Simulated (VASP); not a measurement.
Set up this calculation in VASP 6.6.1, as the native input.

```
Task                   : single point
Functional             : PBE
Potentials or basis    : VASP PAW PBE potentials, release 64 (In_d, P)
Cutoff                 : 520 eV
k mesh                 : 6 × 4 × 4
Occupations            : gaussian, width 0.1 eV
Spin                   : no spin polarisation
Dipole correction      : no
Further INCAR settings : ALGO = Normal; EDIFF = 1e-06; NBANDS = 26
```

The structure of InP lies in POSCAR:

```
InP
1.0
    3.2394926505      0.0000000000      0.0000000000
    0.0000000000      5.4399355777      0.0000000000
    0.0000000000      0.0000000000      5.5562925571
In P
2 2
Direct
    0.2500000000      0.5000000000      0.2610461464
    0.7500000000      0.5000000000      0.7389538536
    0.7500000000      0.0000000000      0.8666463206
    0.2500000000      0.0000000000      0.1333536794
```

One way to write it, as run:

INCAR

```
SYSTEM = InP
  PREC = Accurate
  ENCUT = 520
  EDIFF = 1E-6
  ISMEAR = 0
  SIGMA = 0.1
  LREAL = .FALSE.
  LASPH = .TRUE.
  NELM = 80
  ALGO = Normal
  ISIF = 2
  LWAVE = .FALSE.
  LCHARG = .FALSE.
  GGA = PE
  NBANDS = 26
```

KPOINTS

```
Automatic mesh
0
G
  6 4 4
  0 0 0
```

Potentials or basis: VASP PAW PBE potentials, release 64 (In_d, P).

Launch:

```sh
$ cat potpaw_PBE.64/In_d/POTCAR potpaw_PBE.64/P/POTCAR > POTCAR
$ mpirun -np 1 vasp_std > vasp.out
```

It gave:

- Pressure: 0.0 GPa
- Largest force: 0.058 eV/Å
- Band gap on the k mesh: zero (bands 18 and 19 overlap by 2.28 eV)

Caveat: spin-orbit coupling is left out, which moves the levels of the heavy elements.

It took 2.2 min on 1 thread of Oxide Virtual Turin-like Processor, with other jobs on the host, peak memory 0.19 GiB.
